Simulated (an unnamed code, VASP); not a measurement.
C in VASP and in the unnamed code

File INCAR:

```
PREC = Accurate
ENCUT = 520
EDIFF = 1E-6
ISMEAR = -1
SIGMA = 0.02
LREAL = Auto
LASPH = T
NELM = 60
ALGO = Normal
ISIF = 2
LWAVE = F
LCHARG = F
GGA = PE
IVDW = 12
IBRION = 2
NSW = 45
EDIFFG = -0.08
```

File KPOINTS:

```
Automatic mesh
0
Gamma
  1 1 1
```

The input POSCAR:

```
C
1.0
    9.8640000000      0.0000000000      0.0000000000
   -4.9320000000      8.5424750000      0.0000000000
    0.0000000000      0.0000000000     12.0000000000
C
32
Direct
    0.0000000000      0.0000000000      0.0833333000
    0.1666667000      0.0833333000      0.0833333000
    0.0000000000      0.2500000000      0.0833333000
    0.1666667000      0.3333333000      0.0833333000
    0.0000000000      0.5000000000      0.0833333000
    0.1666667000      0.5833333000      0.0833333000
    0.0000000000      0.7500000000      0.0833333000
    0.1666667000      0.8333333000      0.0833333000
    0.2500000000      0.0000000000      0.0833333000
    0.4166667000      0.0833333000      0.0833333000
    0.2500000000      0.2500000000      0.0833333000
    0.4166667000      0.3333333000      0.0833333000
    0.2500000000      0.5000000000      0.0833333000
    0.4166667000      0.5833333000      0.0833333000
    0.2500000000      0.7500000000      0.0833333000
    0.4166667000      0.8333333000      0.0833333000
    0.5000000000      0.0000000000      0.0833333000
    0.6666667000      0.0833333000      0.0833333000
    0.5000000000      0.2500000000      0.0833333000
    0.6666667000      0.3333333000      0.0833333000
    0.5000000000      0.5000000000      0.0833333000
    0.6666667000      0.5833333000      0.0833333000
    0.5000000000      0.7500000000      0.0833333000
    0.6666667000      0.8333333000      0.0833333000
    0.7500000000      0.0000000000      0.0833333000
    0.9166667000      0.0833333000      0.0833333000
    0.7500000000      0.2500000000      0.0833333000
    0.9166667000      0.3333333000      0.0833333000
    0.7500000000      0.5000000000      0.0833333000
    0.9166667000      0.5833333000      0.0833333000
    0.7500000000      0.7500000000      0.0833333000
    0.9166667000      0.8333333000      0.0833333000
```

Input for the unnamed code:

```yaml
crystal:
  lattice:
    - [9.864, 0.0, 0.0]
    - [-4.932, 8.542475, 0.0]
    - [0.0, 0.0, 12.0]
  atoms:
    - { symbol: C, position: [0.0, 0.0, 0.0833333] }
    - { symbol: C, position: [0.1666667, 0.0833333, 0.0833333] }
    - { symbol: C, position: [0.0, 0.25, 0.0833333] }
    - { symbol: C, position: [0.1666667, 0.3333333, 0.0833333] }
    - { symbol: C, position: [0.0, 0.5, 0.0833333] }
    - { symbol: C, position: [0.1666667, 0.5833333, 0.0833333] }
    - { symbol: C, position: [0.0, 0.75, 0.0833333] }
    - { symbol: C, position: [0.1666667, 0.8333333, 0.0833333] }
    - { symbol: C, position: [0.25, 0.0, 0.0833333] }
    - { symbol: C, position: [0.4166667, 0.0833333, 0.0833333] }
    - { symbol: C, position: [0.25, 0.25, 0.0833333] }
    - { symbol: C, position: [0.4166667, 0.3333333, 0.0833333] }
    - { symbol: C, position: [0.25, 0.5, 0.0833333] }
    - { symbol: C, position: [0.4166667, 0.5833333, 0.0833333] }
    - { symbol: C, position: [0.25, 0.75, 0.0833333] }
    - { symbol: C, position: [0.4166667, 0.8333333, 0.0833333] }
    - { symbol: C, position: [0.5, 0.0, 0.0833333] }
    - { symbol: C, position: [0.6666667, 0.0833333, 0.0833333] }
    - { symbol: C, position: [0.5, 0.25, 0.0833333] }
    - { symbol: C, position: [0.6666667, 0.3333333, 0.0833333] }
    - { symbol: C, position: [0.5, 0.5, 0.0833333] }
    - { symbol: C, position: [0.6666667, 0.5833333, 0.0833333] }
    - { symbol: C, position: [0.5, 0.75, 0.0833333] }
    - { symbol: C, position: [0.6666667, 0.8333333, 0.0833333] }
    - { symbol: C, position: [0.75, 0.0, 0.0833333] }
    - { symbol: C, position: [0.9166667, 0.0833333, 0.0833333] }
    - { symbol: C, position: [0.75, 0.25, 0.0833333] }
    - { symbol: C, position: [0.9166667, 0.3333333, 0.0833333] }
    - { symbol: C, position: [0.75, 0.5, 0.0833333] }
    - { symbol: C, position: [0.9166667, 0.5833333, 0.0833333] }
    - { symbol: C, position: [0.75, 0.75, 0.0833333] }
    - { symbol: C, position: [0.9166667, 0.8333333, 0.0833333] }
basis:
  ecutwfc: 420.0
kpoints:
  mp_grid: { grid: [1, 1, 1] }
hamiltonian:
  xc: pbe
  dispersion: d3bj
  pseudopotentials: { kind: paw, paw: { folder: soft_1 } }
scf:
  occupations: { method: fermi_dirac, width: 0.02 }
  lower_state_search: "off"
relax:
  f_tol: 0.08
  max_steps: 25
  adjacent_minimum: "off"
output:
  write_density: true
  write_potential: true
  elf: true
  volumetric_format: npy
```

Alike in both runs: task relaxation of the atoms; functional PBE; dispersion D3(BJ); k mesh 1 × 1 × 1; occupations fermi-dirac, width 0.02 eV; no spin polarisation.

|  | VASP | unnamed code |
| --- | --- | --- |
| version | VASP 6.6.1 | unnamed code |
| potentials or method | VASP PAW PBE potentials, release 64 (C) | scalar-relativistic, plane waves, PAW |
| plane-wave cutoff (eV) | 520 | 420 |
| valence electrons in the cell | 128 | 128 |

|  | VASP | unnamed code | unnamed code less VASP |
| --- | --- | --- | --- |
| gap on the k mesh at the Fermi level, each at its own relaxed structure (eV) | 4.04 | 4.04 | +0.007 |

Noted on VASP's run: the relaxation stopped at its first step, so nothing moved.

How long it took:

- unnamed code: 8.6 s of wall time on 1 thread of an Arm Neoverse V2, started by `dft run input.yaml --threads 1 --pin off --max-ram 3072MiB --backend cpu --events-out ev --progress --plain --runs-dir out`.

Each run was timed once on a shared host, so it is rough. The unnamed code's time covers its whole relaxation. The unnamed code was a development build.
